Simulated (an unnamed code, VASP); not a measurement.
# Ga2O3 in VASP and in the unnamed code

The input INCAR:

```
PREC = Accurate
ENCUT = 520
EDIFF = 1E-6
ISMEAR = 0
SIGMA = 0.05
LREAL = F
LASPH = T
NELM = 80
ALGO = Normal
ISIF = 2
LWAVE = F
LCHARG = F
GGA = PE
NBANDS = 55
```

File KPOINTS:

```
regular mesh
0
Gamma
  6 6 6
```

Contents of POSCAR:

```
Ga2O3
1.0
    2.5287245560      1.4599598031      4.5410352138
   -2.5287245560      1.4599598031      4.5410352138
    0.0000000000     -2.9199196063      4.5410352138
Ga O
4 6
Direct
    0.3428444137      0.3561817734      0.3685800746
    0.1485859327      0.1296250034      0.1541828022
    0.6571555863      0.6438182266      0.6314199254
    0.8514140673      0.8703749966      0.8458171978
    0.5450144638      0.9429428660      0.2482514023
    0.2506583033      0.5694873307      0.9350464333
    0.9624907011      0.2510902944      0.5450182051
    0.4549855362      0.0570571340      0.7517485977
    0.7493416967      0.4305126693      0.0649535667
    0.0375092989      0.7489097056      0.4549817949
```

Input for the unnamed code:

```yaml
crystal:
  lattice:
    - [2.528724556, 1.4599598031, 4.5410352138]
    - [-2.528724556, 1.4599598031, 4.5410352138]
    - [0.0, -2.9199196063, 4.5410352138]
  atoms:
    - { symbol: Ga, position: [0.3428444137, 0.3561817734, 0.3685800746] }
    - { symbol: Ga, position: [0.1485859327, 0.1296250034, 0.1541828022] }
    - { symbol: Ga, position: [0.6571555863, 0.6438182266, 0.6314199254] }
    - { symbol: Ga, position: [0.8514140673, 0.8703749966, 0.8458171978] }
    - { symbol: O, position: [0.5450144638, 0.942942866, 0.2482514023] }
    - { symbol: O, position: [0.2506583033, 0.5694873307, 0.9350464333] }
    - { symbol: O, position: [0.9624907011, 0.2510902944, 0.5450182051] }
    - { symbol: O, position: [0.4549855362, 0.057057134, 0.7517485977] }
    - { symbol: O, position: [0.7493416967, 0.4305126693, 0.0649535667] }
    - { symbol: O, position: [0.0375092989, 0.7489097056, 0.4549817949] }
basis:
  ecutwfc: 420
kpoints:
  mp_grid: { grid: [6, 6, 6] }
hamiltonian:
  xc: pbe
scf:
  occupations: { method: gaussian, width: 0.05 }
output:
  forces: true
  stress: true
  eigenvalues: true
  write_density: true
  write_potential: true
  elf: true
  volumetric_format: npy
```

Change from the starting cell: mode 11 (266.9 1/cm) frozen in, largest displacement -0.075 Å.

Alike in both runs: task single point; functional PBE; k mesh 6 × 6 × 6; occupations gaussian, width 0.05 eV; no spin polarisation.

|  | VASP | unnamed code |
| --- | --- | --- |
| version | VASP 6.6.1 | unnamed code |
| potentials or method | VASP PAW PBE potentials, release 64 (Ga_d, O) | scalar-relativistic, plane waves, PAW |
| plane-wave cutoff (eV) | 520 | 420 |
| valence electrons in the cell | 88 | 88 |

|  | VASP | unnamed code | unnamed code less VASP |
| --- | --- | --- | --- |
| gap on the k mesh at the Fermi level (eV) | 2.23 | 2.24 | +0.009 |
| least direct gap on the mesh (eV) | 2.29 | 2.29 | +0.009 |
| pressure (GPa) | 2.0 | 1.0 | -0.93 |
| traceless stress, the component that is largest in VASP (GPa) | -1.82 | -1.91 | -0.086 |
| rms of the force components (eV/Å) | 0.477 | 0.470 | -0.0070 |

Atom by atom the forces differ by 0.008 eV/Å (rms over components). The functional is the same, so the differences come from potentials, cutoffs and numerics.

Cost of the runs:

|  | VASP | unnamed code |
| --- | --- | --- |
| wall time | not given | 25 s |
| run on | 1 core | 2 threads |
| processor | AMD EPYC 9R45 (Zen 5) | Arm Neoverse V1 |
| launch command | `mpirun -np 1 vasp_std > vasp.out` | `dft run input.yaml --threads 2 --pin off --max-ram 5120MiB --backend cpu --events-out ev --progress --plain --runs-dir out` |

Each time is that of a single run on a shared host, so it is rough. A time includes anything else that the run computed. The unnamed code was a development build.
